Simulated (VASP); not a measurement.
Write the native input for VASP 6.6.1 that does the following.

| Quantity | Value |
| --- | --- |
| Task | relaxation of cell and atoms |
| Functional | PBE |
| Potentials or basis | VASP PAW PBE potentials, release 64 (Nd_3, Zr_sv, S), 4f in core |
| Cutoff | 500 eV |
| k mesh | 5 × 5 × 4 |
| Occupations | gaussian, width 0.2 eV |
| Spin | no spin polarisation |
| Dipole correction | no |
| Further INCAR settings | ALGO = Normal; EDIFF = 1e-07; IBRION = 2; EDIFFG = -0.08; NSW = 36; ISIF = 3 |

The structure of NdZrS2 lies in POSCAR:

```
NdZrS2
1.0
    4.8879131200      0.0000000000      0.0000000000
   -2.4439565600      4.2330569400      0.0000000000
    0.0000000000      0.0000000000      5.4944909500
Nd Zr S
1 1 2
Direct
    0.0000000000      0.0000000000      0.0000000000
    0.0000000000      0.0000000000      0.5000000000
    0.3333333300      0.6666666700      0.5000000000
    0.6666666700      0.3333333300      0.5000000000
```

The cell was generated, and may not be a known phase.

The input as run:

INCAR

```
PREC = Accurate
ENCUT = 500
EDIFF = 1E-7
ISMEAR = 0
SIGMA = 0.2
LREAL = False
LASPH = True
NELM = 200
ALGO = Normal
ISIF = 3
LWAVE = False
LCHARG = False
GGA = PE
IBRION = 2
NSW = 36
EDIFFG = -0.08
GGA_COMPAT = False
NELMIN = 4
LMAXMIX = 6
```

KPOINTS

```
Automatic mesh
0
Gamma
  5 5 4
```

Potentials or basis: VASP PAW PBE potentials, release 64 (Nd_3, Zr_sv, S), 4f in core.

Command:

```bash
$ cat potpaw_PBE.64/Nd_3/POTCAR potpaw_PBE.64/Zr_sv/POTCAR potpaw_PBE.64/S/POTCAR > POTCAR
$ mpirun -np 1 vasp_std > vasp.out
```

Results of the run:

```
Relaxed volume                        : 27.68 Å³/atom
Relaxed cell                          : a = 4.674 Å, b = 4.674 Å, c = 5.852 Å, α = 90.00°, β = 90.00°, γ = 120.00°
Space group after relaxing (to 0.1 Å) : P6/mmm (No. 191)
Energy gained by relaxing             : 70.9 meV/atom
Ionic steps                           : 4
Pressure after relaxing               : -0.1 GPa
Band gap on the k mesh                : zero (an odd number of electrons rules out a gap without spin polarisation)
```

Caveat: spin-orbit coupling is left out, which moves the levels of the heavy elements; the 4f electrons are frozen in the core, so they carry no moment and show no levels; the run has no spin polarisation.

It took 66 s on 1 thread of Intel(R) Xeon(R) Platinum 8559C (Emerald Rapids) (shared host), peak memory 0.25 GiB.
